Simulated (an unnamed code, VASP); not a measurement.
One calculation of Ga, two programs

File INCAR:

```
SYSTEM = Ga
  PREC = Accurate
  ENCUT = 500
  EDIFF = 1E-6
  ISMEAR = 0
  SIGMA = 0.1
  LREAL = .False.
  LASPH = .True.
  NELM = 200
  ALGO = Normal
  ISIF = 2
  LWAVE = .False.
  LCHARG = .False.
  ISPIN = 2
  MAGMOM = 0.5
  LORBIT = 11
  GGA = LIBXC
  LIBXC1 = GGA_X_PBE_R
  LIBXC2 = LDA_C_PW
  NBANDS = 16
  GGA_COMPAT = .False.
```

Contents of KPOINTS:

```
Automatic mesh
0
Gamma
  13 13 13
  0 0 0
```

Contents of POSCAR:

```
Ga
1.0
   -1.3843987196      1.3843987196      2.3112238365
    1.3843987196     -1.3843987196      2.3112238365
    1.3843987196      1.3843987196     -2.3112238365
Ga
1
Direct
    0.0000000000      0.0000000000      0.0000000000
```

File input.yaml:

```yaml
crystal:
  lattice:
    - [-1.3843987196, 1.3843987196, 2.3112238365]
    - [1.3843987196, -1.3843987196, 2.3112238365]
    - [1.3843987196, 1.3843987196, -2.3112238365]
  atoms:
    - { symbol: Ga, position: [0.0, 0.0, 0.0], spin: 0.5 }
kpoints:
  mp_grid: { grid: [13, 13, 13] }
scf:
  occupations: { method: gaussian, width: 0.1 }
hamiltonian:
  xc: { exchange: revpbe, correlation: lda }
  pseudopotentials: { kind: all_electron, lapw: { basis_error: 0.001 } }
magnetization:
  spin_polarized: true
output:
  forces: true
  stress: true
  eigenvalues: true
```

Alike in both runs: task single point; functional revpbe exchange, lda correlation; k mesh 13 × 13 × 13; occupations gaussian, width 0.1 eV; collinear spin.

|  | VASP | unnamed code |
| --- | --- | --- |
| version | VASP 6.6.1 | unnamed code |
| potentials or method | VASP PAW PBE potentials, release 64 (Ga_d), cutoff 500 eV | all-electron LAPW, scalar-relativistic |

The unnamed code gave:

```
gap on the k mesh at the Fermi level (eV)                     : none
pressure (GPa)                                                : 13.5
traceless stress, the component that is largest in VASP (GPa) : -0.03
net moment per atom (μB)                                      : 0.00
```

**Question.** What did VASP give for the same quantities?

**Answer.** gap on the k mesh at the Fermi level (eV): none; pressure (GPa): 13.5; traceless stress, the component that is largest in VASP (GPa): -0.07; net moment per atom (μB): 0.00.

VASP's potentials were made for PBE, not for revpbe exchange, lda correlation. A gap of «none» marks a metal or a gap that the smearing closes. The unnamed code ran all-electron here, and VASP with PAW potentials.

Run times:

- unnamed code: 65 s of wall time on 1 thread of an Arm Neoverse N1, started by `dft run input.yaml --threads 1 --pin off --max-ram 2560MiB --backend cpu --events-out ev --progress --plain --runs-dir out`.

Each run was timed once on a shared host, so it is rough. A time includes anything else that the run computed. The unnamed code was a development build. These times show the scale of the cost.
